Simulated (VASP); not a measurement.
Wanted: the native input for a VASP 6.6.1 run.

- Task: single point
- Functional: PBE
- Dispersion: D3(BJ)
- Potentials or basis: VASP PAW PBE potentials, release 64 (Cu, O)
- Cutoff: 520 eV
- k mesh: 4 × 4 × 1
- Occupations: methfessel-paxton, width 0.1 eV
- Spin: no spin polarisation
- Dipole correction: no
- Further INCAR settings: LREAL = Auto; ALGO = Normal; EDIFF = 1e-07; NBANDS = 172

The structure of Cu27O lies in POSCAR:

```
Cu27O
1.0
    7.6579660000      0.0000000000      0.0000000000
    3.8289830000      6.6319930000      0.0000000000
    0.0000000000      0.0000000000     20.6684690000
Cu O
27 1
Direct
    0.1111110000      0.1111110000      0.1209570000
    0.4444440000      0.1111110000      0.1209570000
    0.7777780000      0.1111110000      0.1209570000
    0.1111110000      0.4444440000      0.1209570000
    0.4444440000      0.4444440000      0.1209570000
    0.7777780000      0.4444440000      0.1209570000
    0.1111110000      0.7777780000      0.1209570000
    0.4444440000      0.7777780000      0.1209570000
    0.7777780000      0.7777780000      0.1209570000
   -0.1111110000      0.2222220000      0.2217980000
    0.2222220000      0.2222220000      0.2217980000
    0.5555560000      0.2222220000      0.2217980000
   -0.1111110000      0.5555560000      0.2217980000
    0.2222220000      0.5555560000      0.2217980000
    0.5555560000      0.5555560000      0.2217980000
   -0.1111110000      0.8888890000      0.2217980000
    0.2222220000      0.8888890000      0.2217980000
    0.5555560000      0.8888890000      0.2217980000
    0.0052527900      0.0055295100      0.3234757700
    0.3555865300     -0.0206723600      0.3218606200
    0.6747606800      0.0002947700      0.3199467600
   -0.0208523500      0.3557702900      0.3218268500
    0.3278616900      0.3282185200      0.3243783400
    0.6592063100      0.3339719000      0.3199749600
    0.0001058100      0.6749407900      0.3199588800
    0.3338053200      0.6593583900      0.3199616600
    0.6666748300      0.6667848700      0.3181436600
    0.1693035900      0.1693594100      0.3766333500
```

These files were run (other wordings do the same):

INCAR

```
SYSTEM = Cu27O
PREC = Accurate
ENCUT = 520
EDIFF = 1E-7
ISMEAR = 1
SIGMA = 0.1
LREAL = Auto
LASPH = .TRUE.
NELM = 80
ALGO = Normal
ISIF = 2
LWAVE = .FALSE.
LCHARG = .FALSE.
GGA = PE
IVDW = 12
NBANDS = 172
LUSENCCL = .FALSE.
```

KPOINTS

```
Automatic mesh
0
G
  4 4 1
  0 0 0
```

Potentials or basis: VASP PAW PBE potentials, release 64 (Cu, O).

Launch:

```sh
$ cat potpaw_PBE.64/Cu/POTCAR potpaw_PBE.64/O/POTCAR > POTCAR
$ mpirun -np 1 vasp_std > vasp.out
```

It gave:

* Largest force: 0.298 eV/Å
* Band gap on the k mesh: zero (an odd number of electrons rules out a gap without spin polarisation)
* Dispersion energy per atom: -0.376 eV

Caveat: there is no dipole correction, which matters where the two faces differ.

It took 13 min on 1 × NVIDIA H100 80GB with 1 thread of AMD EPYC 7R13 Processor (Zen 3) (shared host), peak memory 2.4 GiB.
